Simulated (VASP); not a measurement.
# AlN (F-43m) in VASP: settings compared, part 2 of 2

VASP 6.6.1. Earlier steps stand in the parts before.

## Step 3: Elastic constants, LDA

File INCAR:

```
PREC = Accurate
ENCUT = 600
EDIFF = 1E-8
ISMEAR = 0
SIGMA = 0.01
LREAL = False
LASPH = True
NELM = 100
ALGO = Normal
ISIF = 3
LWAVE = False
LCHARG = True
GGA = CA
NBANDS = 11
IBRION = 6
NFREE = 2
POTIM = 0.015
NSW = 1
```

File KPOINTS:

```
regular mesh
0
Gamma
  9 9 9
```

File POSCAR:

```
AlN
1.0
    0.0000000000      2.1839935596      2.1839935596
    2.1839935596      0.0000000000      2.1839935596
    2.1839935596      2.1839935596      0.0000000000
Al N
1 1
Direct
    0.0000000000      0.0000000000      0.0000000000
    0.2500000000      0.2500000000      0.2500000000
```

Potentials or basis: VASP PAW LDA potentials, release 64 (Al, N).

Run with:

```
> cat potpaw_LDA.64/Al/POTCAR potpaw_LDA.64/N/POTCAR > POTCAR
> mpirun -np 1 vasp_std > vasp.out
```

OUTCAR:

```text
PREC = Accurate
   ENCUT = 600
   EDIFF = 1E-8
   ISMEAR = 0
   LREAL = False
   LASPH = True
   NELM = 100
   ISIF = 3
   GGA = CA
   IBRION = 6
   NFREE = 2
   POTIM = 0.015
   NSW = 1

 ion  position               nearest neighbor table
   1  0.000  0.000  0.000-   2 1.89   2 1.89   2 1.89   2 1.89
   2  0.250  0.250  0.250-   1 1.89   1 1.89   1 1.89   1 1.89

  LATTYP: Found a face centered cubic cell.
 ALAT       =     4.3679871192

  Lattice vectors:

 A1 = (   0.0000000000,   2.1839935596,   2.1839935596)
 A2 = (   2.1839935596,   0.0000000000,   2.1839935596)
 A3 = (   2.1839935596,   2.1839935596,   0.0000000000)

Analysis of symmetry for initial positions (statically):
=====================================================================
 Subroutine PRICEL returns:
 Original cell was already a primitive cell.

 Routine SETGRP: Setting up the symmetry group for a
 face centered cubic supercell.

 Subroutine GETGRP returns: Found 24 space group operations
 (whereof 24 operations were pure point group operations)
 out of a pool of 48 trial point group operations.

The static configuration has the point symmetry T_d .

Analysis of symmetry for dynamics (positions and initial velocities):
=====================================================================
 Subroutine PRICEL returns:
 Original cell was already a primitive cell.

 Routine SETGRP: Setting up the symmetry group for a
 face centered cubic supercell.

 Subroutine GETGRP returns: Found 24 space group operations
 (whereof 24 operations were pure point group operations)
 out of a pool of 48 trial point group operations.

The dynamic configuration has the point symmetry T_d .

 Subroutine INISYM returns: Found 24 space group operations
 (whereof 24 operations are pure point group operations),
 and found     1 'primitive' translations

----------------------------------------------------------------------------------------

                                     Primitive cell

  volume of cell :      20.8345

  direct lattice vectors                    reciprocal lattice vectors
     0.000000000  2.183993560  2.183993560    -0.228938404  0.228938404  0.228938404
     2.183993560  0.000000000  2.183993560     0.228938404 -0.228938404  0.228938404
     2.183993560  2.183993560  0.000000000     0.228938404  0.228938404 -0.228938404

  length of vectors
     3.088633312  3.088633312  3.088633312     0.396532948  0.396532948  0.396532948

  position of ions in fractional coordinates (direct lattice)
     0.000000000  0.000000000  0.000000000
     0.250000000  0.250000000  0.250000000

  ion indices of the primitive-cell ions
   primitive index   ion index
                 1           1
                 2           2

----------------------------------------------------------------------------------------
[... 306 lines left out ...]
  ext. energy  EPLUGINS =         0.00000000
  ---------------------------------------------------
  free energy    TOTEN  =       -16.37181943 eV

  energy without entropy =      -16.37181943  energy(sigma->0) =      -16.37181943

 E-fermi :   5.8957     XC(G=0): -11.2662

 val. band max:        5.7470996853   @ k =   0.0000   0.0000   0.0000
 cond. band min:       9.1147776029   @ k =   0.4444   0.4444   0.0000
 fundamental gap:      3.3676779176
 Fermi energy:         5.8956910356

 k-point     1 :       0.0000    0.0000    0.0000
  band No.  band energies     occupation
      1      -9.1156      2.00000
      2       5.6678      2.00000
      3       5.7079      2.00000
      4       5.7471      2.00000
      5       9.9420      0.00000
      6      18.0365      0.00000
      7      18.0423      0.00000
      8      18.0477      0.00000
      9      23.2298      0.00000
     10      23.2317      0.00000
     11      24.6209      0.00000
[... 309 lines left out ...]
 k-point    24 :       0.4444    0.4444    0.0000
  band No.  band energies     occupation
      1      -6.4574      2.00000
      2       0.8871      2.00000
      3       3.9594      2.00000
      4       3.9597      2.00000
      5       9.1148      0.00000
      6      14.2022      0.00000
      7      19.2397      0.00000
      8      21.0782      0.00000
      9      21.0791      0.00000
     10      28.7681      0.00000
     11      29.2448      0.00000

 [... further k-points ...]

------------------------ aborting loop because EDIFF is reached ----------------------------------------

  FORCE on cell =-STRESS in cart. coord.  units (eV):
  Direction    XX          YY          ZZ          XY          YZ          ZX
  --------------------------------------------------------------------------------------
  -------------------------------------------------------------------------------------
  Total       -0.4036872     -0.3981003     -0.3981003      0.0000000      0.1308152      0.0000000
  in kB      -31.0435593    -30.6139265    -30.6139265      0.0000000     10.0596947      0.0000000
  external PRESSURE =     -30.7571375 kB  Pullay stress =       0.0000000 kB
[... 17 lines left out ...]
  FREE ENERGIE OF THE ION-ELECTRON SYSTEM (eV)
  ---------------------------------------------------
  free  energy   TOTEN  =       -16.3718194338 eV

  energy  without entropy=      -16.3718194338  energy(sigma->0) =      -16.37181943

 INTERNAL STRAIN TENSORS FROM STRAINED CELLS
 ============================================

 INTERNAL STRAIN TENSOR FOR ION    1 for displacements in x,y,z  (eV/Angst):
          X           Y           Z          XY          YZ          ZX
  --------------------------------------------------------------------------------
  x    -0.00000     0.00000     0.00000     0.00000     8.72166    -0.00000
  y     0.00000     0.00000     0.00000     0.00000     0.00000     8.71976
  z     0.00000    -0.00000    -0.00000     8.72061     0.00000     0.00000

 INTERNAL STRAIN TENSORS FROM DISPLACED ATOMS
 ============================================

 INTERNAL STRAIN TENSOR FOR ION    1 for displacements in x,y,z  (eV/Angst):
          X           Y           Z          XY          YZ          ZX
  --------------------------------------------------------------------------------
  x     0.00000     0.00000     0.00000     0.00000     8.73026     0.00000
  y     0.00000     0.00000     0.00000     0.00000     0.00000     8.73026
  z     0.00000     0.00000     0.00000     8.73026     0.00000     0.00000

 INTERNAL STRAIN TENSOR FOR ION    2 for displacements in x,y,z  (eV/Angst):
          X           Y           Z          XY          YZ          ZX
  --------------------------------------------------------------------------------
  x     0.00000    -0.00000    -0.00000     0.00000    -8.71822     0.00000
  y    -0.00000     0.00000    -0.00000     0.00000     0.00000    -8.71822
  z    -0.00000    -0.00000     0.00000    -8.71822     0.00000     0.00000

 Eigenvectors and eigenvalues of the dynamical matrix
 ----------------------------------------------------

   1 f  =   19.587538 THz   123.072134 2PiTHz  653.369955 cm-1    81.007514 meV
             X         Y         Z           dx          dy          dz
      0.000000  0.000000  0.000000     0.000000    0.584543    0.000000
      1.091997  1.091997  1.091997     0.000000   -0.811363    0.000000
[... 21 lines left out ...]
   6 f/i=    0.001078 THz     0.006776 2PiTHz    0.035974 cm-1     0.004460 meV
             X         Y         Z           dx          dy          dz
      0.000000  0.000000  0.000000     0.000000    0.000000    0.811363
      1.091997  1.091997  1.091997     0.000000    0.000000    0.584543

--------------------------------------------------------------------------------------------------------

 ELASTIC MODULI CONTR FROM IONIC RELAXATION (kBar)
 Direction    XX          YY          ZZ          XY          YZ          ZX
 --------------------------------------------------------------------------------
 XX          -0.0000     -0.0000     -0.0000     -0.0000      0.0000     -0.0000
 YY          -0.0000     -0.0000     -0.0000     -0.0000     -0.0000      0.0000
 ZZ          -0.0000     -0.0000     -0.0000      0.0000     -0.0000     -0.0000
 XY          -0.0000     -0.0000      0.0000   -404.4673      0.0000      0.0000
 YZ           0.0000     -0.0000     -0.0000      0.0000   -404.4673      0.0000
 ZX          -0.0000      0.0000     -0.0000      0.0000      0.0000   -404.4673
 --------------------------------------------------------------------------------

 TOTAL ELASTIC MODULI (kBar)
 Direction    XX          YY          ZZ          XY          YZ          ZX
 --------------------------------------------------------------------------------
 XX        2914.4052   1567.7857   1567.7857     -0.0000     -0.0000     -0.0000
 YY        1567.7857   2914.4052   1567.7857     -0.0000     -0.0000      0.0000
 ZZ        1567.7857   1567.7857   2914.4052     -0.0000     -0.0000     -0.0000
 XY          -0.0000     -0.0000     -0.0000   1844.2259      0.0000     -0.0000
 YZ          -0.0000     -0.0000     -0.0000      0.0000   1844.2259     -0.0000
 ZX          -0.0000      0.0000     -0.0000     -0.0000     -0.0000   1844.2259
 --------------------------------------------------------------------------------
```

Run time: 6.8 min. Hardware: 1 thread of Intel Xeon Platinum 8488C (Sapphire Rapids), shared host; peak memory 0.22 GiB.

Results:

* Elastic constants C11, C12, C44: 288, 154, 184 GPa
* Voigt bulk modulus: 199 GPa
* Highest phonon frequency at Γ, LO-TO splitting left out: 653 cm⁻¹

Phonon frequencies in cm⁻¹ (negative: imaginary):
| q point | frequencies |
| --- | --- |
| (0.000, 0.000, 0.000) | 0 0 0 653 653 653 |

Elastic tensor in Voigt notation (GPa, in the Cartesian axes of the cell as first typed):
```
288 154 154   0   0   0
154 288 154   0   0   0
154 154 288   0   0   0
  0   0   0 184   0   0
  0   0   0   0 184   0
  0   0   0   0   0 184
```

Clamped-ion elastic tensor (GPa):
```
288 154 154   0   0   0
154 288 154   0   0   0
154 154 288   0   0   0
  0   0   0 225   0   0
  0   0   0   0 225   0
  0   0   0   0   0 225
```

On the elastic constants: the cell is under a tension of 3.1 GPa (a pressure of −3.1 GPa), the mean of the first three numbers on the first "in kB" line of OUTCAR. That line isn't among those quoted here. By the convention of its IBRION = 6 tables, VASP leaves the pressure out of the nine constants of the upper-left block (C11, C12, …, C33). The slopes of stress against strain, which give the moduli and decide stability, include it. So 3.1 GPa was taken from those nine, and the others, such as C44, are unchanged. That makes C11 288 GPa in place of 291, and the Voigt bulk modulus 199 GPa in place of 202. The table in the OUTCAR excerpt is as VASP printed it.

Caveat: the cell is under stress, which shifts elastic constants.

## Step 4: Dielectric tensor, r2SCAN

File INCAR:

```
SYSTEM = AlN
PREC     = Accurate       ! precision mode
ENCUT    = 520            ! plane-wave cutoff, eV
EDIFF    = 1E-8           ! SCF threshold, eV
ISMEAR   = 0              ! smearing method
SIGMA    = 0.01           ! smearing width, eV
LREAL    = .FALSE.        ! projectors in reciprocal space
LASPH    = .TRUE.         ! aspherical terms in the spheres
NELM     = 80             ! most SCF steps
ALGO     = Normal         ! electronic algorithm
ISIF     = 2              ! what is computed and relaxed
LWAVE    = .FALSE.        ! write WAVECAR
LCHARG   = .FALSE.        ! write CHGCAR
METAGGA  = R2SCAN         ! meta-GGA
LMIXTAU  = .TRUE.       
LCALCEPS = .TRUE.
```

File KPOINTS:

```
regular mesh
0
G
  10 10 10
  0 0 0
```

POSCAR is that of step 3.

Potentials or basis: VASP PAW PBE potentials, release 64 (Al, N).

Run with:

```
> cat potpaw_PBE.64/Al/POTCAR potpaw_PBE.64/N/POTCAR > POTCAR
> mpirun -np 1 vasp_std > vasp.out
```

OUTCAR:

```text
SYSTEM = AlN
   PREC = Accurate
   ENCUT = 520
   EDIFF = 1E-8
   ISMEAR = 0
   LREAL = .FALSE.
   LASPH = .TRUE.
   NELM = 80
   ISIF = 2
   METAGGA = R2SCAN

 ion  position               nearest neighbor table
   1  0.000  0.000  0.000-   2 1.89   2 1.89   2 1.89   2 1.89
   2  0.250  0.250  0.250-   1 1.89   1 1.89   1 1.89   1 1.89

  LATTYP: Found a face centered cubic cell.
 ALAT       =     4.3679871192

  Lattice vectors:

 A1 = (   0.0000000000,   2.1839935596,   2.1839935596)
 A2 = (   2.1839935596,   0.0000000000,   2.1839935596)
 A3 = (   2.1839935596,   2.1839935596,   0.0000000000)

Analysis of symmetry for initial positions (statically):
=====================================================================
 Subroutine PRICEL returns:
 Original cell was already a primitive cell.

 Routine SETGRP: Setting up the symmetry group for a
 face centered cubic supercell.

 Subroutine GETGRP returns: Found 24 space group operations
 (whereof 24 operations were pure point group operations)
 out of a pool of 48 trial point group operations.

The static configuration has the point symmetry T_d .

Analysis of symmetry for dynamics (positions and initial velocities):
=====================================================================
 Subroutine PRICEL returns:
 Original cell was already a primitive cell.

 Routine SETGRP: Setting up the symmetry group for a
 face centered cubic supercell.

 Subroutine GETGRP returns: Found 24 space group operations
 (whereof 24 operations were pure point group operations)
 out of a pool of 48 trial point group operations.

The dynamic configuration has the point symmetry T_d .

 Subroutine INISYM returns: Found 24 space group operations
 (whereof 24 operations are pure point group operations),
 and found     1 'primitive' translations

----------------------------------------------------------------------------------------

                                     Primitive cell

  volume of cell :      20.8345

  direct lattice vectors                    reciprocal lattice vectors
     0.000000000  2.183993560  2.183993560    -0.228938404  0.228938404  0.228938404
     2.183993560  0.000000000  2.183993560     0.228938404 -0.228938404  0.228938404
     2.183993560  2.183993560  0.000000000     0.228938404  0.228938404 -0.228938404

  length of vectors
     3.088633312  3.088633312  3.088633312     0.396532948  0.396532948  0.396532948

  position of ions in fractional coordinates (direct lattice)
     0.000000000  0.000000000  0.000000000
     0.250000000  0.250000000  0.250000000

  ion indices of the primitive-cell ions
   primitive index   ion index
                 1           1
                 2           2

----------------------------------------------------------------------------------------

 KPOINTS: regular mesh

Automatic generation of k-mesh.
 Grid dimensions read from file:
 generate k-points for:   10   10   10

 Generating k-lattice:

  Cartesian coordinates                     Fractional coordinates (reciprocal lattice)
[... 74 lines left out ...]
   EFERMI =   0.00;   METHOD = LEGACY
   ISMEAR =     0;   SIGMA  =   0.01  broadening in eV -4-tet -1-fermi 0-gaus
   EFERMI_NEDOS =   21; number of points for ismear=-14 and -15
   IALGO  =     38    algorithm
   IMIX   =      4    mixing-type and parameters
     AMIX     =   0.40;   BMIX     =  1.00
     AMIX_MAG =   1.60;   BMIX_MAG =  1.00
  volume/ion in A,a.u.               =      10.42        70.30
  Fermi-wavevector in a.u.,A,eV,Ry     =   1.189899  2.248583 19.263943  1.415860
  Thomas-Fermi vector in A             =   2.325996
   LORBIT       =      0    0 simple, 1 ext, 2 COOP (PROOUT), +10 PAW based schemes
   METAGGA = R2SCAN    functional components
   LHFCALC =     F    Hartree Fock is set to
   AEXX    =    0.0000 exact exchange contribution
   IVDW    =     0    specifies the selected vdW correction
   LEPSILON=     F    determine dielectric tensor
   LRPA    =     F    only Hartree local field effects (RPA)
   LRPA       =     F
 non-spin polarized calculation
 Gauss-broadening in eV      SIGMA  =   0.01
  energy-cutoff  :      520.00
  volume of cell :       20.83
 maximum number of plane-waves:       571
   NGX = 11   NGY = 11   NGZ = 11

 number of electron       8.0000000 magnetization

 Free energy of the ion-electron system (eV)
  ---------------------------------------------------
  ext. energy  EPLUGINS =         0.00000000
  ---------------------------------------------------
  free energy    TOTEN  =       -19.17974391 eV

  energy without entropy =      -19.17974391  energy(sigma->0) =      -19.17974391

 E-fermi :   5.7443     XC(G=0): -11.4184

 val. band max:        5.6931147240   @ k =   0.0000   0.0000   0.0000
 cond. band min:   10000.0000000000   @ k =   0.0000   0.0000   0.0000
 fundamental gap:   9994.3068852760
 Fermi energy:         5.7442754502

 k-point     1 :       0.0000    0.0000    0.0000
  band No.  band energies     occupation
      1     -10.0486      2.00000
      2       5.6929      2.00000
      3       5.6930      2.00000
      4       5.6931      2.00000
      5   10000.0000      0.00000
      6   10000.0000      0.00000
      7   10000.0000      0.00000
      8   10000.0000      0.00000
[... 243 lines left out ...]
 k-point    24 :       0.4000    0.3000    0.0000
  band No.  band energies     occupation
      1      -8.0607      2.00000
      2       1.5011      2.00000
      3       3.9736      2.00000
      4       4.2662      2.00000
      5   10000.0000      0.00000
      6   10000.0000      0.00000
      7   10000.0000      0.00000
      8   10000.0000      0.00000

 [... further k-points ...]

------------------------ aborting loop because EDIFF is reached ----------------------------------------

            Ionic dipole moment: p[ion]=(     5.45998     5.45998     5.45998 ) |e| Angst

 Total electronic dipole moment: p[elc]=(     0.00008     0.00008     0.00382 ) |e| Angst

 MACROSCOPIC STATIC DIELECTRIC TENSOR (including local field effects)
 ------------------------------------------------------
           4.244916     0.000000     0.000000
          -0.000000     4.244916     0.000000
          -0.000000     0.000000     4.244916
 ------------------------------------------------------

 PIEZOELECTRIC TENSOR (including local field effects) (e Angst)
          XX          YY          ZZ          XY          YZ          ZX
  --------------------------------------------------------------------------------
  x    -0.00000     0.00000     0.00000     0.00000    -0.77237     0.00000
  y    -0.00000     0.00000    -0.00000     0.00000     0.00000    -0.77237
  z    -0.00000    -0.00000    -0.00000    -0.77237     0.00000     0.00000

 PIEZOELECTRIC TENSOR (including local field effects) (C/m^2)
          XX          YY          ZZ          XY          YZ          ZX
  --------------------------------------------------------------------------------
  x    -0.00000     0.00000     0.00000     0.00000    -0.59395     0.00000
  y    -0.00000     0.00000    -0.00000     0.00000     0.00000    -0.59395
  z    -0.00000    -0.00000    -0.00000    -0.59395     0.00000     0.00000

 BORN EFFECTIVE CHARGES (including local field effects) (in |e|, cummulative output)
 ---------------------------------------------------------------------------------
 ion    1
    1     2.51800    -0.00000     0.00000
    2    -0.00000     2.51800    -0.00000
    3     0.00000    -0.00000     2.51800
 ion    2
    1    -2.51800     0.00000     0.00000
    2     0.00000    -2.51800    -0.00000
    3     0.00000    -0.00000    -2.51800

  FORCE on cell =-STRESS in cart. coord.  units (eV):
  Direction    XX          YY          ZZ          XY          YZ          ZX
  --------------------------------------------------------------------------------------
  -------------------------------------------------------------------------------------
  Total       -0.0169569     -0.0169569     -0.0169569     -0.0000000      0.0000000     -0.0000000
  in kB       -1.3039851     -1.3039851     -1.3039851     -0.0000000      0.0000000     -0.0000000
  external PRESSURE =      -1.3039851 kB  Pullay stress =       0.0000000 kB

 VOLUME and BASIS-vectors are now :
 -----------------------------------------------------------------------------
  energy-cutoff  :      520.00
  volume of cell :       20.83
      direct lattice vectors                 reciprocal lattice vectors
     0.000000000  2.183993560  2.183993560    -0.228938404  0.228938404  0.228938404
     2.183993560  0.000000000  2.183993560     0.228938404 -0.228938404  0.228938404
     2.183993560  2.183993560  0.000000000     0.228938404  0.228938404 -0.228938404

 POSITION                                       TOTAL-FORCE (eV/Angst)
 -----------------------------------------------------------------------------------
      0.00000      0.00000      0.00000        -0.000000     -0.000000      0.000000
      1.09200      1.09200      1.09200         0.000000      0.000000     -0.000000
 -----------------------------------------------------------------------------------
    total drift:                               -0.000000     -0.000000     -0.000001

  FREE ENERGIE OF THE ION-ELECTRON SYSTEM (eV)
  ---------------------------------------------------
  free  energy   TOTEN  =       -19.1797439143 eV

  energy  without entropy=      -19.1797439143  energy(sigma->0) =      -19.17974391
```

Run time: 23 min. Hardware: 1 thread of Intel Xeon Platinum 8488C (Sapphire Rapids), shared host; peak memory 0.34 GiB.

What came out:

```
Band gap on the k mesh                  : 3.93 eV (least direct gap 4.89 eV)
Electronic dielectric tensor (diagonal) : 4.24
Born charges (mean of the diagonal)     : Al +2.52; N -2.52 e
```

Electronic dielectric tensor:
```
4.24 0.00 0.00
0.00 4.24 0.00
0.00 0.00 4.24
```

Born effective charge tensors (e):
atom 1, Al
```
2.52 0.00 0.00
0.00 2.52 0.00
0.00 0.00 2.52
```
atom 2, N
```
-2.52  0.00  0.00
 0.00 -2.52  0.00
 0.00  0.00 -2.52
```

Dipole moments of the cell (e·Å, modulo the quantum): ionic 5.460, 5.460, 5.460; electronic 0.000, 0.000, 0.004

Caveat: the PAW data sets were made with another functional, which shifts forces and pressure a little. A k mesh can miss the band edges.

The gap in the log of VASP goes by the Fermi energy; the results here count the filled bands.